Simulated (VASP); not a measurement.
**MnS: single point with PBE**

MnS:

```
Mn S
1.0
     0.00000    2.37686    2.37686
     2.37686    0.00000    2.37686
     2.37686    2.37686    0.00000
Mn S
1 1
Direct
  0.00000 0.00000 0.00000
  0.50000 0.50000 0.50000
```

This cell differs from its parent crystal: volume scaled by 1.040.

* Program: VASP 6.6.1
* Task: single point
* Functional: PBE
* Potentials or basis: VASP PAW PBE potentials, release 64 (Mn_pv, S)
* Cutoff: 520 eV
* k mesh: 12 × 12 × 12
* Occupations: gaussian, width 0.05 eV
* Spin: no spin polarisation

- Pressure: -5.5 GPa

Levels at points of the mesh, in eV from the Fermi level:
```tsv
k point	band 7	band 8	band 9	band 10	band 11	band 12
(0.00, 0.00, 0.00)	-1.77	-1.55	-1.55	-1.55	-1.40	-1.40
(0.50, 0.00, 0.00)	-4.81	-0.30	-0.30	0.14	3.15	3.15
(0.50, 0.50, 0.00)	-3.86	-2.87	-0.85	0.00	0.00	0.62
```

It took 25 s on 1 thread of AMD EPYC 9R45 (Zen 5), on a shared host, peak memory 0.14 GiB.

Caveat: the run has no spin polarisation; semilocal functionals often make such compounds metallic where correlation or magnetic order opens a gap, which also shifts bond lengths. Spin polarisation is off, so any magnetic state and its effect on volume and gap are missing.
